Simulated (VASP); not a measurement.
# Ba2CuTeO6 in VASP: single point with r2SCAN+U

Aim: the single point of Ba2CuTeO6 with r2SCAN+U.

All numbers are computed with VASP 6.6.1; they aren't measurements. Logs are shortened: lines on timing, memory, paths and dates and some standing lists are left out, and cuts for length are marked.

**1. The cell of the first run**

The cell holds a slab with vacuum, 10 atoms: a = 5.525 Å, b = 5.860 Å, c = 12.437 Å, α = 90.00°, β = 90.00°, γ = 60.85°.

**2. Single point, r2SCAN+U**

Contents of POSCAR:

```
Ba2CuTeO6
1.0
   -5.5249720000      0.0000000000      0.0000000000
   -2.8543130000      5.1174160000      0.0000000000
    0.0000000000      0.0000000000    -12.4370080000
Cu O Te Ba
1 6 1 2
Direct
    0.1740030000      0.2577110000      0.7759030000
    0.9773130000      0.1226110000      0.6846680000
    0.8417440000      0.4032950000      0.8691130000
    0.3068660000      0.4312960000      0.8774520000
    0.4734810000      0.1326730000      0.6629300000
    0.9325510000      0.6854480000      0.6569350000
    0.3798930000      0.8617740000      0.8897320000
    0.5372930000      0.5330420000      0.9623000000
    0.4757670000      0.6511030000      0.6779590000
    0.8536660000      0.9169920000      0.8660750000
```

Contents of INCAR.step1:

```
PREC = Accurate ; ENCUT = 520
ISMEAR = -1 ; SIGMA = 0.1
LREAL = F ; LASPH = T
NELM = 150 ; LMAXMIX = 4
LDAU = T ; LDAUTYPE = 2
LDAUL = 2 -1 -1 -1 ; LDAUU = 1.94 0 0 0
LDAUJ = 0 0 0 0 ; NBANDS = 48
GGA = PE ; ALGO = Normal
EDIFF = 1E-4 ; LWAVE = T
LCHARG = F
```

Contents of INCAR.step2:

```
PREC = Accurate ; ENCUT = 520
EDIFF = 1E-6 ; ISMEAR = -1
SIGMA = 0.1 ; LREAL = F
LASPH = T ; NELM = 150
ALGO = Normal ; ISIF = 2
LWAVE = F ; LCHARG = T
LMAXMIX = 4 ; LDAU = T
LDAUTYPE = 2 ; LDAUL = 2 -1 -1 -1
LDAUU = 1.94 0 0 0 ; LDAUJ = 0 0 0 0
LDAUPRINT = 1 ; METAGGA = R2SCAN
LMIXTAU = T ; LELF = T
LVHAR = T ; NBANDS = 48
ISTART = 1
```

Contents of KPOINTS:

```
regular mesh
0
Gamma
  4 4 1
```

Potentials or basis: VASP PAW PBE potentials, release 64 (Cu, O, Te, Ba_sv).

Started as:

```bash
cat potpaw_PBE.64/Cu/POTCAR potpaw_PBE.64/O/POTCAR potpaw_PBE.64/Te/POTCAR potpaw_PBE.64/Ba_sv/POTCAR > POTCAR
cp INCAR.step1 INCAR
mpirun -np 1 vasp_std > vasp.out
cp INCAR.step2 INCAR
mpirun -np 1 vasp_std > vasp.out
```

OUTCAR:

```text
PREC = Accurate
   ENCUT = 520
   EDIFF = 1E-6
   ISMEAR = -1
   LREAL = F
   LASPH = T
   NELM = 150
   ISIF = 2
   METAGGA = R2SCAN
   ISTART = 1

 ion  position               nearest neighbor table
   1  0.174  0.258  0.776-   4 1.97   3 1.98   2 1.98   5 2.02   9 3.34  10 3.44  10 3.47  10 3.56
                             9 3.61   9 3.65
   2  0.977  0.123  0.685-   1 1.98  10 2.79   9 2.79   9 2.99
   3  0.842  0.403  0.869-   8 1.87   1 1.98  10 2.82   9 3.00  10 3.04
   4  0.307  0.431  0.877-   8 1.96   1 1.97  10 2.73  10 3.06   9 3.14
   5  0.473  0.133  0.663-   1 2.02   9 2.82   9 3.05  10 3.13
   6  0.933  0.685  0.657-   9 2.64  10 2.87   9 2.92
   7  0.380  0.862  0.890-   8 1.91  10 2.78  10 2.81   9 2.85
   8  0.537  0.533  0.962-   3 1.87   7 1.91   4 1.96  10 3.37  10 3.53   9 3.59  10 3.66
   9  0.476  0.651  0.678-   6 2.64   2 2.79   5 2.82   7 2.85   6 2.92   2 2.99   3 3.00   5 3.05
                             4 3.14   1 3.34   8 3.59   1 3.61   1 3.65  10 3.81  10 3.93  10 4.43
  10  0.854  0.917  0.866-   4 2.73   7 2.78   2 2.79   7 2.81   3 2.82   6 2.87   3 3.04   4 3.06
                             5 3.13   8 3.37   1 3.44   1 3.47   8 3.53   1 3.56   8 3.66   9 3.81

  LATTYP: Found a simple monoclinic cell.
 ALAT       =     5.5249720000
 B/A-ratio  =     2.2510535800
 C/A-ratio  =     1.0447798794
 COS(beta)  =    -0.4626617088

  Lattice vectors:

 A1 = (  -5.5249720000,   0.0000000000,   0.0000000000)
 A2 = (   0.0000000000,   0.0000000000,  12.4370080000)
 A3 = (   2.6706590000,   5.1174160000,   0.0000000000)

Analysis of symmetry for initial positions (statically):
=====================================================================
 Subroutine PRICEL returns:
 Original cell was already a primitive cell.

 Routine SETGRP: Setting up the symmetry group for a
 simple monoclinic supercell.

 Subroutine GETGRP returns: Found  1 space group operations
 (whereof  1 operations were pure point group operations)
 out of a pool of  4 trial point group operations.

The static configuration has the point symmetry C_1 .

Analysis of symmetry for dynamics (positions and initial velocities):
=====================================================================
 Subroutine PRICEL returns:
 Original cell was already a primitive cell.

 Routine SETGRP: Setting up the symmetry group for a
 simple monoclinic supercell.

 Subroutine GETGRP returns: Found  1 space group operations
 (whereof  1 operations were pure point group operations)
 out of a pool of  4 trial point group operations.

The dynamic configuration has the point symmetry C_1 .

 Subroutine INISYM returns: Found  1 space group operations
 (whereof  1 operations are pure point group operations),
 and found     1 'primitive' translations

----------------------------------------------------------------------------------------

                                     Primitive cell

  volume of cell :     351.6387

  direct lattice vectors                    reciprocal lattice vectors
    -5.524972000  0.000000000  0.000000000    -0.180996392 -0.100953363  0.000000000
    -2.854313000  5.117416000  0.000000000     0.000000000  0.195411122  0.000000000
     0.000000000  0.000000000-12.437008000     0.000000000  0.000000000 -0.080405191

  length of vectors
     5.524972000  5.859611695 12.437008000     0.207246895  0.195411122  0.080405191

  position of ions in fractional coordinates (direct lattice)
     0.174003000  0.257711000  0.775903000
     0.977313000  0.122611000  0.684668000
     0.841744000  0.403295000  0.869113000
     0.306866000  0.431296000  0.877452000
     0.473481000  0.132673000  0.662930000
     0.932551000  0.685448000  0.656935000
     0.379893000  0.861774000  0.889732000
     0.537293000  0.533042000  0.962300000
     0.475767000  0.651103000  0.677959000
     0.853666000  0.916992000  0.866075000

  ion indices of the primitive-cell ions
   primitive index   ion index
                 1           1
                 2           2
                 3           3
                 4           4
                 5           5
                 6           6
                 7           7
                 8           8
                 9           9
                10          10

----------------------------------------------------------------------------------------

[... 34 lines left out ...]
  0.250000  0.500000  0.000000      2.000000
  0.500000  0.500000  0.000000      1.000000
   k-points           NKPTS =     10   k-points in BZ     NKDIM =     10   number of bands    NBANDS=     48
   number of dos      NEDOS =    301   number of ions     NIONS =     10
   total plane-waves  NPLWV = 193536
   dimension x,y,z NGX =    42 NGY =   48 NGZ =   96
   dimension x,y,z NGXF=    84 NGYF=   96 NGZF=  192
   ions per type =               1   6   1   2
   NGX,Y,Z   is equivalent  to a cutoff of  12.64, 13.62, 12.83 a.u.
   NGXF,Y,Z  is equivalent  to a cutoff of  25.28, 27.24, 25.66 a.u.
 SYSTEM =  unknown system
   PREC   = accura    normal or accurate (medium, high low for compatibility)
   ISTART =      1    job   : 0-new  1-cont  2-samecut
   ICHARG =      0    charge: 1-file 2-atom 10-const
   ISPIN  =      1    spin polarized calculation?
   LNONCOLLINEAR =      F non collinear calculations
   LSORBIT =      F    spin-orbit coupling
   LASPH  =      T    aspherical Exc in radial PAW
   ENCUT  =  520.0 eV  38.22 Ry    6.18 a.u.  10.27 10.89 23.12*2*pi/ulx,y,z
   NELM   =    150;   NELMIN=  2; NELMDL=  0     # of ELM steps
   EDIFF  = 0.1E-05   stopping-criterion for ELM
   LREAL  =      F    real-space projection
   EDIFFG = 0.1E-04   stopping-criterion for IOM
   NSW    =      0    number of steps for IOM
   IBRION =     -1    ionic relax: 0-MD 1-quasi-New 2-CG
   NFREE  =      0    steps in history (QN), initial steepest desc. (CG)
   ISIF   =      2    stress and relaxation
   ISYM   =      2    0-nonsym 1-usesym 2-fastsym
   POTIM  = 0.5000    time-step for ionic-motion
   TEBEG  =    0.0;   TEEND  =   0.0 temperature during run
   PSTRESS=    0.0 pullay stress
   NELECT =      73.0000    total number of electrons
   NUPDOWN=      -1.0000    fix difference up-down
   EMIN   =  10.00;   EMAX   =-10.00  energy-range for DOS
   EFERMI =   0.00;   METHOD = LEGACY
   ISMEAR =    -1;   SIGMA  =   0.10  broadening in eV -4-tet -1-fermi 0-gaus
   EFERMI_NEDOS =   21; number of points for ismear=-14 and -15
   IALGO  =     38    algorithm
   IMIX   =      4    mixing-type and parameters
     AMIX     =   0.40;   BMIX     =  1.00
     AMIX_MAG =   1.60;   BMIX_MAG =  1.00
  volume/ion in A,a.u.               =      35.16       237.30
  Fermi-wavevector in a.u.,A,eV,Ry     =   0.969357  1.831818 12.784743  0.939652
  Thomas-Fermi vector in A             =   2.099402
   LORBIT       =      0    0 simple, 1 ext, 2 COOP (PROOUT), +10 PAW based schemes
 LDA+U is selected, type is set to LDAUTYPE =  2
   angular momentum for each species LDAUL =     2   -1   -1   -1
   U (eV)           for each species LDAUU =   1.9  0.0  0.0  0.0
   J (eV)           for each species LDAUJ =   0.0  0.0  0.0  0.0
   METAGGA = R2SCAN    functional components
   LHFCALC =     F    Hartree Fock is set to
   AEXX    =    0.0000 exact exchange contribution
   IVDW    =     0    specifies the selected vdW correction
   LEPSILON=     F    determine dielectric tensor
   LRPA    =     F    only Hartree local field effects (RPA)
 non-spin polarized calculation
  energy-cutoff  :      520.00
  volume of cell :      351.64
 maximum number of plane-waves:      9490
 NGX is ok and might be reduce to    42
   NGX = 21   NGY = 21   NGZ = 47

atom =   1  type =  1  l = 2

 onsite density matrix

spin component  1

  0.9178 -0.0051 -0.0048  0.0829  0.0073
 -0.0051  0.9524  0.0027  0.0048  0.0137
 -0.0048  0.0027  0.9645  0.0193 -0.0093
  0.0829  0.0048  0.0193  0.8015 -0.0104
  0.0073  0.0137 -0.0093 -0.0104  0.9522

spin component  2

  0.9178 -0.0051 -0.0048  0.0829  0.0073
 -0.0051  0.9524  0.0027  0.0048  0.0137
 -0.0048  0.0027  0.9645  0.0193 -0.0093
  0.0829  0.0048  0.0193  0.8015 -0.0104
  0.0073  0.0137 -0.0093 -0.0104  0.9522

 occupancies and eigenvectors

  o =  0.7556  v =  0.4573  0.0366  0.0887 -0.8820 -0.0619  0.0000  0.0000  0.0000  0.0000  0.0000      0.0000  0.0000  0.0000  0.0000  0.0000  0.0000  0.0000  0.0000  0.0000  0.0000
  o =  0.7556  v =  0.0000  0.0000  0.0000  0.0000  0.0000  0.4573  0.0366  0.0887 -0.8820 -0.0619      0.0000  0.0000  0.0000  0.0000  0.0000  0.0000  0.0000  0.0000  0.0000  0.0000
  o =  0.9356  v = -0.1284 -0.6225  0.3307 -0.1076  0.6893  0.0000  0.0000  0.0000  0.0000  0.0000      0.0000  0.0000  0.0000  0.0000  0.0000  0.0000  0.0000  0.0000  0.0000  0.0000
  o =  0.9356  v =  0.0000  0.0000  0.0000  0.0000  0.0000 -0.1284 -0.6225  0.3307 -0.1076  0.6893      0.0000  0.0000  0.0000  0.0000  0.0000  0.0000  0.0000  0.0000  0.0000  0.0000
  o =  0.9600  v = -0.7722  0.3876  0.3651 -0.3460 -0.0230  0.0000  0.0000  0.0000  0.0000  0.0000      0.0000  0.0000  0.0000  0.0000  0.0000  0.0000  0.0000  0.0000  0.0000  0.0000
  o =  0.9600  v =  0.0000  0.0000  0.0000  0.0000  0.0000 -0.7722  0.3876  0.3651 -0.3460 -0.0230      0.0000  0.0000  0.0000  0.0000  0.0000  0.0000  0.0000  0.0000  0.0000  0.0000
  o =  0.9634  v =  0.0000  0.0000  0.0000  0.0000  0.0000 -0.3823 -0.6382 -0.3783 -0.2275 -0.5016      0.0000  0.0000  0.0000  0.0000  0.0000  0.0000  0.0000  0.0000  0.0000  0.0000
  o =  0.9634  v = -0.3823 -0.6382 -0.3783 -0.2275 -0.5016  0.0000  0.0000  0.0000  0.0000  0.0000      0.0000  0.0000  0.0000  0.0000  0.0000  0.0000  0.0000  0.0000  0.0000  0.0000
  o =  0.9737  v = -0.1787  0.2316 -0.7787 -0.1978  0.5186  0.0000  0.0000  0.0000  0.0000  0.0000      0.0000  0.0000  0.0000  0.0000  0.0000  0.0000  0.0000  0.0000  0.0000  0.0000
  o =  0.9737  v =  0.0000  0.0000  0.0000  0.0000  0.0000 -0.1787  0.2316 -0.7787 -0.1978  0.5186      0.0000  0.0000  0.0000  0.0000  0.0000  0.0000  0.0000  0.0000  0.0000  0.0000

 number of electron      72.9999992 magnetization

 Free energy of the ion-electron system (eV)
  ---------------------------------------------------
  ext. energy  EPLUGINS =         0.00000000
  ---------------------------------------------------
  free energy    TOTEN  =      -136.07280104 eV

  energy without entropy =     -135.94291971  energy(sigma->0) =     -136.00786038

 E-fermi :  -0.7106     XC(G=0):  -5.5835

 val. band max:       -0.7310056934   @ k =   0.5000   0.5000   0.0000
 cond. band min:      -0.6722669781   @ k =   0.0000   0.2500   0.0000
 fundamental gap:      0.0587387153
 Fermi energy:        -0.7106073800

 k-point     1 :       0.0000    0.0000    0.0000
  band No.  band energies     occupation
      1     -28.5818      2.00000
      2     -27.1568      2.00000
      3     -22.5095      2.00000
      4     -20.8381      2.00000
      5     -20.6434      2.00000
      6     -17.9446      2.00000
[... 499 lines left out ...]
     47       5.3230      0.00000
     48       5.6881      0.00000

------------------------ aborting loop because EDIFF is reached ----------------------------------------

  FORCE on cell =-STRESS in cart. coord.  units (eV):
  Direction    XX          YY          ZZ          XY          YZ          ZX
  --------------------------------------------------------------------------------------
  -------------------------------------------------------------------------------------
  Total       -4.5109294     -2.1169368     -7.8629922      1.0571548     -1.8086455     -0.8937941
  in kB      -20.5532209     -9.6454335    -35.8262794      4.8167318     -8.2407609     -4.0724085
  external PRESSURE =     -22.0083113 kB  Pullay stress =       0.0000000 kB

 VOLUME and BASIS-vectors are now :
 -----------------------------------------------------------------------------
  energy-cutoff  :      520.00
  volume of cell :      351.64
      direct lattice vectors                 reciprocal lattice vectors
    -5.524972000  0.000000000  0.000000000    -0.180996392 -0.100953363  0.000000000
    -2.854313000  5.117416000  0.000000000     0.000000000  0.195411122  0.000000000
     0.000000000  0.000000000-12.437008000     0.000000000  0.000000000 -0.080405191

 POSITION                                       TOTAL-FORCE (eV/Angst)
 -----------------------------------------------------------------------------------
     -1.69695      1.31881     -9.64991         0.299837     -0.453490      3.132914
     -5.74960      0.62745     -8.51522        -1.304029      0.175844     -1.680668
     -5.80174      2.06383    -10.80917         0.422972     -0.054016     -0.904578
     -2.92648      2.20712    -10.91288        -1.729266      0.126794     -1.307357
     -2.99466      0.67894     -8.24487         1.001981      0.177566     -2.225836
     -7.10880      3.50772     -8.17031        -0.226109     -0.029964     -1.467311
     -4.55867      4.41006    -11.06560         0.076986     -0.471697     -1.309412
     -4.49000      2.72780    -11.96813         0.832383      0.919098      1.643325
     -4.48705      3.33196     -8.43178         0.238978     -0.466162      1.585072
     -7.33386      4.69263    -10.77138         0.386268      0.076028      2.533851
 -----------------------------------------------------------------------------------
    total drift:                                0.005248     -0.012366      0.004174

  FREE ENERGIE OF THE ION-ELECTRON SYSTEM (eV)
  ---------------------------------------------------
  free  energy   TOTEN  =      -136.0728010443 eV

  energy  without entropy=     -135.9429197082  energy(sigma->0) =     -136.00786038
```

Wall time 16 min (1 thread of Intel Xeon Platinum 8488C (Sapphire Rapids), shared host); peak memory 0.59 GiB.

What came out:

```
Free energy            : -136.0728 eV
Largest force          : 3.180 eV/Å
Band gap on the k mesh : zero (an odd number of electrons rules out a gap without spin polarisation)
```

Forces in eV/Å, atoms in the order of the input:
```
Cu   0.300 -0.453  3.133
O   -1.304  0.176 -1.681
O    0.423 -0.054 -0.905
O   -1.729  0.127 -1.307
O    1.002  0.178 -2.226
O   -0.226 -0.030 -1.467
O    0.077 -0.472 -1.309
Te   0.832  0.919  1.643
Ba   0.239 -0.466  1.585
Ba   0.386  0.076  2.534
```

Levels at points of the mesh, in eV from the Fermi level:
| k point | band 34 | band 35 | band 36 | band 37 | band 38 | band 39 | band 40 | band 41 |
| --- | --- | --- | --- | --- | --- | --- | --- | --- |
| (0.00, 0.00, 0.00) | -0.77 | -0.45 | -0.13 | 0.47 | 0.74 | 0.93 | 1.99 | 2.57 |
| (0.50, 0.00, 0.00) | -0.73 | -0.63 | -0.59 | -0.24 | 0.55 | 1.01 | 1.41 | 3.98 |
| (0.00, 0.50, 0.00) | -0.67 | -0.57 | -0.37 | -0.24 | 0.69 | 0.81 | 1.99 | 3.67 |
| (0.50, 0.50, 0.00) | -0.79 | -0.68 | -0.39 | -0.02 | 0.60 | 1.01 | 1.39 | 3.83 |

Eigenvalues of the final occupation matrices:
| site | spin | trace | eigenvalues |
| --- | --- | --- | --- |
| site 1 d | 1 | 4.59 | 0.76 0.94 0.96 0.96 0.97 |
| site 1 d | 2 | 4.59 | 0.76 0.94 0.96 0.96 0.97 |

Caveat: there is no dipole correction, which matters where the two faces differ; the PAW data sets were made with another functional, which shifts forces and pressure a little; spin-orbit coupling is left out, which moves the levels of the heavy elements; an odd number of electrons without spin polarisation forces a metal; a magnetic or distorted state may lie lower; U without spin polarisation on a metal has little footing.

The gap in the log of VASP goes by the Fermi energy; the results here count the filled bands.